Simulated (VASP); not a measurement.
# As (Pm-3m) in VASP: single point with PBEsol

Aim: the single point of As with PBEsol.

Program: VASP 6.6.1. These are calculated values, not measurements. Logs are shortened: lines on timing, memory, paths and dates and some standing lists are left out, and cuts for length are marked.

## (1) The cell of the first run

The structure is cubic, space group Pm-3m (No. 221). Conventional cell: a = 2.704 Å, b = 2.704 Å, c = 2.704 Å, α = 90.00°, β = 90.00°, γ = 90.00°. As (site symmetry m-3m) has 6 As at 2.70 Å within 3.6 Å.

This isn't the form of As at room conditions, which is rhombohedral.

## (2) Single point, PBEsol

File INCAR:

```
SYSTEM = As
  ALGO = Normal
  EDIFF = 1E-6
  ENCUT = 500
  GGA = PS
  GGA_COMPAT = .False.
  ISIF = 2
  ISMEAR = 0
  LASPH = .True.
  LCHARG = .False.
  LREAL = .False.
  LWAVE = .False.
  NBANDS = 8
  NELM = 120
  PREC = Accurate
  SIGMA = 0.15
```

File KPOINTS:

```
k-points
0
Gamma
  20 20 20
  0 0 0
```

File POSCAR:

```
As
1.0
    2.7036817444      0.0000000000      0.0000000000
    0.0000000000      2.7036817444      0.0000000000
    0.0000000000      0.0000000000      2.7036817444
As
1
Direct
    0.5000000000      0.5000000000      0.5000000000
```

Potentials or basis: VASP PAW PBE potentials, release 64 (As).

Started as:

```
$ cat potpaw_PBE.64/As/POTCAR > POTCAR
$ mpirun -np 1 vasp_std > vasp.out
```

OUTCAR:

```text
SYSTEM = As
   EDIFF = 1E-6
   ENCUT = 500
   GGA = PS
   ISIF = 2
   ISMEAR = 0
   LASPH = .True.
   LREAL = .False.
   NELM = 120
   PREC = Accurate

 ion  position               nearest neighbor table
   1  0.500  0.500  0.500-

  LATTYP: Found a simple cubic cell.
 ALAT       =     2.7036817444

  Lattice vectors:

 A1 = (   2.7036817444,   0.0000000000,   0.0000000000)
 A2 = (   0.0000000000,   2.7036817444,   0.0000000000)
 A3 = (   0.0000000000,   0.0000000000,   2.7036817444)

Analysis of symmetry for initial positions (statically):
=====================================================================
 Subroutine PRICEL returns:
 Original cell was already a primitive cell.

 Routine SETGRP: Setting up the symmetry group for a
 simple cubic supercell.

 Subroutine GETGRP returns: Found 48 space group operations
 (whereof 48 operations were pure point group operations)
 out of a pool of 48 trial point group operations.

The static configuration has the point symmetry O_h .

Analysis of symmetry for dynamics (positions and initial velocities):
=====================================================================
 Subroutine PRICEL returns:
 Original cell was already a primitive cell.

 Routine SETGRP: Setting up the symmetry group for a
 simple cubic supercell.

 Subroutine GETGRP returns: Found 48 space group operations
 (whereof 48 operations were pure point group operations)
 out of a pool of 48 trial point group operations.

The dynamic configuration has the point symmetry O_h .

 Subroutine INISYM returns: Found 48 space group operations
 (whereof 48 operations are pure point group operations),
 and found     1 'primitive' translations

----------------------------------------------------------------------------------------

                                     Primitive cell

  volume of cell :      19.7636

  direct lattice vectors                    reciprocal lattice vectors
     2.703681744  0.000000000  0.000000000     0.369866018  0.000000000  0.000000000
     0.000000000  2.703681744  0.000000000     0.000000000  0.369866018  0.000000000
     0.000000000  0.000000000  2.703681744     0.000000000  0.000000000  0.369866018

  length of vectors
     2.703681744  2.703681744  2.703681744     0.369866018  0.369866018  0.369866018

  position of ions in fractional coordinates (direct lattice)
     0.500000000  0.500000000  0.500000000

  ion indices of the primitive-cell ions
   primitive index   ion index
                 1           1

----------------------------------------------------------------------------------------

 KPOINTS: k-points

Automatic generation of k-mesh.
 Grid dimensions read from file:
 generate k-points for:   20   20   20

 Generating k-lattice:

  Cartesian coordinates                     Fractional coordinates (reciprocal lattice)
     0.018493301  0.000000000  0.000000000     0.050000000  0.000000000  0.000000000
     0.000000000  0.018493301  0.000000000     0.000000000  0.050000000  0.000000000
     0.000000000  0.000000000  0.018493301     0.000000000  0.000000000  0.050000000

  Length of vectors
     0.018493301  0.018493301  0.018493301

  Shift w.r.t. Gamma in fractional coordinates (k-lattice)
     0.000000000  0.000000000  0.000000000

 Subroutine IBZKPT returns following result:
 ===========================================

 Found    286 irreducible k-points:

 Following reciprocal coordinates:
            Coordinates               Weight
  0.000000  0.000000  0.000000      1.000000
  0.050000  0.000000  0.000000      6.000000
  0.100000  0.000000  0.000000      6.000000
  0.150000  0.000000  0.000000      6.000000
  0.200000  0.000000  0.000000      6.000000
  0.250000  0.000000  0.000000      6.000000
[... 16 lines left out ...]
  0.150000  0.100000  0.000000     24.000000
  0.200000  0.100000  0.000000     24.000000
 [... further k-points ...]
   k-points           NKPTS =    286   k-points in BZ     NKDIM =    286   number of bands    NBANDS=      8
   number of dos      NEDOS =    301   number of ions     NIONS =      1
   total plane-waves  NPLWV =   8000
   dimension x,y,z NGX =    20 NGY =   20 NGZ =   20
   dimension x,y,z NGXF=    40 NGYF=   40 NGZF=   40
   ions per type =               1
   NGX,Y,Z   is equivalent  to a cutoff of  12.30, 12.30, 12.30 a.u.
   NGXF,Y,Z  is equivalent  to a cutoff of  24.60, 24.60, 24.60 a.u.
 SYSTEM =  As
   PREC   = accura    normal or accurate (medium, high low for compatibility)
   ISTART =      0    job   : 0-new  1-cont  2-samecut
   ICHARG =      2    charge: 1-file 2-atom 10-const
   ISPIN  =      1    spin polarized calculation?
   LNONCOLLINEAR =      F non collinear calculations
   LSORBIT =      F    spin-orbit coupling
   LASPH  =      T    aspherical Exc in radial PAW
   ENCUT  =  500.0 eV  36.75 Ry    6.06 a.u.   4.93  4.93  4.93*2*pi/ulx,y,z
   NELM   =    120;   NELMIN=  2; NELMDL= -5     # of ELM steps
   EDIFF  = 0.1E-05   stopping-criterion for ELM
   LREAL  =      F    real-space projection
   EDIFFG = 0.1E-04   stopping-criterion for IOM
   NSW    =      0    number of steps for IOM
   IBRION =     -1    ionic relax: 0-MD 1-quasi-New 2-CG
   NFREE  =      0    steps in history (QN), initial steepest desc. (CG)
   ISIF   =      2    stress and relaxation
   ISYM   =      2    0-nonsym 1-usesym 2-fastsym
   POTIM  = 0.5000    time-step for ionic-motion
   TEBEG  =    0.0;   TEEND  =   0.0 temperature during run
   PSTRESS=    0.0 pullay stress
   NELECT =       5.0000    total number of electrons
   NUPDOWN=      -1.0000    fix difference up-down
   EMIN   =  10.00;   EMAX   =-10.00  energy-range for DOS
   EFERMI =   0.00;   METHOD = LEGACY
   ISMEAR =     0;   SIGMA  =   0.15  broadening in eV -4-tet -1-fermi 0-gaus
   EFERMI_NEDOS =   21; number of points for ismear=-14 and -15
   IALGO  =     38    algorithm
   IMIX   =      4    mixing-type and parameters
     AMIX     =   0.40;   BMIX     =  1.00
     AMIX_MAG =   1.60;   BMIX_MAG =  1.00
  volume/ion in A,a.u.               =      19.76       133.37
  Fermi-wavevector in a.u.,A,eV,Ry     =   1.035403  1.956627 14.586243  1.072059
  Thomas-Fermi vector in A             =   2.169744
   LORBIT       =      0    0 simple, 1 ext, 2 COOP (PROOUT), +10 PAW based schemes
   GGA     = PS    functional components
   LHFCALC =     F    Hartree Fock is set to
   AEXX    =    0.0000 exact exchange contribution
   IVDW    =     0    specifies the selected vdW correction
   LEPSILON=     F    determine dielectric tensor
   LRPA    =     F    only Hartree local field effects (RPA)
 non-spin polarized calculation
 Gauss-broadening in eV      SIGMA  =   0.15
  energy-cutoff  :      500.00
  volume of cell :       19.76
 maximum number of plane-waves:       516
 NGX is ok and might be reduce to    20

 number of electron       5.0000001 magnetization

 Free energy of the ion-electron system (eV)
  ---------------------------------------------------
  ext. energy  EPLUGINS =         0.00000000
  ---------------------------------------------------
  free energy    TOTEN  =        -5.03664335 eV

  energy without entropy =       -5.03178726  energy(sigma->0) =       -5.03421530

 E-fermi :   5.8694     XC(G=0): -10.5584

 val. band max:        5.8630903972   @ k =   0.4000   0.2500   0.1000
 cond. band min:       5.8936762426   @ k =   0.3500   0.2500   0.2500
 fundamental gap:      0.0305858454
 Fermi energy:         5.8694152699

 k-point     1 :       0.0000    0.0000    0.0000
  band No.  band energies     occupation
      1      -9.1852      2.00000
      2       9.9540      0.00000
      3       9.9540      0.00000
      4       9.9540      0.00000
      5      14.3101      0.00000
      6      14.3101      0.00000
      7      16.2050      0.00000
      8      30.7530      0.00000

 k-point     2 :       0.0500    0.0000    0.0000
  band No.  band energies     occupation
      1      -9.1390      2.00000
      2       9.2850      0.00000
      3       9.9949      0.00000
      4       9.9949      0.00000
      5      14.3516      0.00000
      6      14.8269      0.00000
      7      16.4797      0.00000
      8      29.8553      0.00000

 k-point     3 :       0.1000    0.0000    0.0000
  band No.  band energies     occupation
      1      -9.0009      2.00000
      2       7.9009      0.00000
      3      10.1162      0.00000
      4      10.1162      0.00000
      5      14.4756      0.00000
      6      15.4865      0.00000
      7      17.5667      0.00000
      8      28.3777      0.00000

 k-point     4 :       0.1500    0.0000    0.0000
  band No.  band energies     occupation
      1      -8.7727      2.00000
      2       6.3573      0.00000
      3      10.3137      0.00000
      4      10.3137      0.00000
      5      14.6797      0.00000
      6      15.8882      0.00000
      7      19.2899      0.00000
      8      26.8841      0.00000

 k-point     5 :       0.2000    0.0000    0.0000
  band No.  band energies     occupation
      1      -8.4580      2.00000
      2       4.8248      2.00000
      3      10.5795      0.00000
      4      10.5795      0.00000
      5      14.9600      0.00000
      6      16.2675      0.00000
      7      21.1765      0.00000
      8      25.4655      0.00000
[... 177 lines left out ...]
 k-point    22 :       0.1000    0.1000    0.0000
  band No.  band energies     occupation
      1      -8.8166      2.00000
      2       7.9121      0.00000
      3       8.2400      0.00000
      4      10.2782      0.00000
      5      15.1141      0.00000
      6      17.0381      0.00000
      7      18.0151      0.00000
      8      26.0467      0.00000

 k-point    23 :       0.1500    0.1000    0.0000
  band No.  band energies     occupation
      1      -8.5884      2.00000
      2       6.5147      0.00000
      3       8.3063      0.00000
      4      10.4754      0.00000
      5      15.3718      0.00000
      6      17.6401      0.00000
      7      19.3894      0.00000
      8      24.6219      0.00000

 k-point    24 :       0.2000    0.1000    0.0000
  band No.  band energies     occupation
      1      -8.2737      2.00000
      2       4.9924      2.00000
      3       8.5806      0.00000
      4      10.7408      0.00000
      5      15.6806      0.00000
      6      17.9366      0.00000
      7      21.0137      0.00000
      8      23.5170      0.00000

 [... further k-points ...]

------------------------ aborting loop because EDIFF is reached ----------------------------------------

  FORCE on cell =-STRESS in cart. coord.  units (eV):
  Direction    XX          YY          ZZ          XY          YZ          ZX
  --------------------------------------------------------------------------------------
  -------------------------------------------------------------------------------------
  Total       -0.1294903     -0.1294903     -0.1294903      0.0000000     -0.0000000     -0.0000000
  in kB      -10.4973860    -10.4973860    -10.4973860      0.0000000     -0.0000000     -0.0000000
  external PRESSURE =     -10.4973860 kB  Pullay stress =       0.0000000 kB

 VOLUME and BASIS-vectors are now :
 -----------------------------------------------------------------------------
  energy-cutoff  :      500.00
  volume of cell :       19.76
      direct lattice vectors                 reciprocal lattice vectors
     2.703681744  0.000000000  0.000000000     0.369866018  0.000000000  0.000000000
     0.000000000  2.703681744  0.000000000     0.000000000  0.369866018  0.000000000
     0.000000000  0.000000000  2.703681744     0.000000000  0.000000000  0.369866018

 POSITION                                       TOTAL-FORCE (eV/Angst)
 -----------------------------------------------------------------------------------
      1.35184      1.35184      1.35184         0.000000      0.000000      0.000000
 -----------------------------------------------------------------------------------
    total drift:                                0.000000      0.000000      0.000000

  FREE ENERGIE OF THE ION-ELECTRON SYSTEM (eV)
  ---------------------------------------------------
  free  energy   TOTEN  =        -5.0366433502 eV

  energy  without entropy=       -5.0317872551  energy(sigma->0) =       -5.03421530
```

Run time: 24 s. Hardware: 1 thread of Intel Xeon (Emerald Rapids), shared host; peak memory 0.15 GiB.

What came out:

```
Free energy            : -5.0366 eV
Pressure               : -1.0 GPa
Band gap on the k mesh : zero (an odd number of electrons rules out a gap without spin polarisation)
```

Levels at points of the mesh, in eV from the Fermi level:
| k point | band 1 | band 2 | band 3 | band 4 | band 5 | band 6 |
| --- | --- | --- | --- | --- | --- | --- |
| (0.00, 0.00, 0.00) | -15.05 | 4.08 | 4.08 | 4.08 | 8.44 | 8.44 |
| (0.50, 0.00, 0.00) | -11.90 | -7.03 | 6.39 | 6.39 | 11.15 | 13.93 |
| (0.50, 0.50, 0.00) | -8.61 | -4.33 | -4.33 | 2.35 | 8.55 | 16.43 |
| (0.50, 0.50, 0.50) | -4.99 | -1.88 | -1.88 | -1.88 | 5.83 | 5.83 |

Caveat: the PAW data sets were made with another functional, which shifts forces and pressure a little; an odd number of electrons without spin polarisation forces a metal; a magnetic or distorted state may lie lower.

The gap in the log of VASP goes by the Fermi energy; the results here count the filled bands.